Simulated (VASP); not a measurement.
A run of VASP 6.6.1:

Contents of INCAR:

```
ALGO = Normal
EDIFF = 1E-6
ENCUT = 520
GGA = PE
ISIF = 2
ISMEAR = 0
ISYM = 0
LASPH = T
LCHARG = F
LREAL = Auto
LWAVE = F
NBANDS = 99
NELM = 60
PREC = Accurate
SIGMA = 0.1
```

File KPOINTS:

```
k-points
0
Gamma
  3 3 3
```

POSCAR

```
CaYTa3Si3O16
1.0
   -4.7954525841      4.7073444245      0.1832031907
   -4.9513982862      0.0272574886      5.5481068598
    0.2832692576      5.1738168728      5.8586336060
O Si Ca Y Ta
16 3 1 1 3
Direct
    0.9377957362      0.7815382937      0.3081784434
    0.4415532753      0.7668783155      0.3418329269
    0.8017094220      0.4302560260      0.4584683773
    0.8512338418      0.9672110201      0.9315413153
    0.3472392892      0.4974351367      0.3185057699
    0.2836268330      0.9143142707      0.9792886898
    0.8873057023      0.2659794369      0.9745692112
    0.4344909812      0.3065392888      0.8437970099
    0.7270320049      0.6621858259      0.9995589687
    0.1336133550      0.5331095629      0.1059724203
    0.5413490016      0.1127162513      0.2232431382
    0.4711452333      0.7919980571      0.6455253279
    0.1536731385      0.1418160283      0.1862648045
    0.1296709099      0.5921536711      0.6669674663
    0.6128354296      0.1298563868      0.5377762295
    0.1761636142      0.2096466142      0.5242897519
    0.9844324129      0.9781465622      0.0595001067
    0.4665217340      0.0481823222      0.4795043362
    0.0655277995      0.4950639751      0.3582478200
    0.0073223439      0.9854640526      0.5506748203
    0.5067996018      0.5395706966      0.9624239563
    0.5043177155      0.9678583199      0.0664303017
    0.0449181961      0.4351725778      0.9695496452
    0.4802419831      0.4519747829      0.5221981443
```

Potentials or basis: VASP PAW PBE potentials, release 64 (O, Si, Ca_sv, Y_sv, Ta_pv).

Run with:

```bash
$ cat potpaw_PBE.64/O/POTCAR potpaw_PBE.64/Si/POTCAR potpaw_PBE.64/Ca_sv/POTCAR potpaw_PBE.64/Y_sv/POTCAR potpaw_PBE.64/Ta_pv/POTCAR > POTCAR
$ mpirun -np 1 vasp_std > vasp.out
```

Hardware: 1 thread of Intel(R) Xeon(R) Platinum 8488C (Sapphire Rapids), on a shared host.

Q: Estimate the wall time of this run.

A: Run time: 18 min on 1 thread of Intel(R) Xeon(R) Platinum 8488C (Sapphire Rapids), with other jobs on the host, peak memory 0.58 GiB. Counts: scf iterations 17, k points 14.
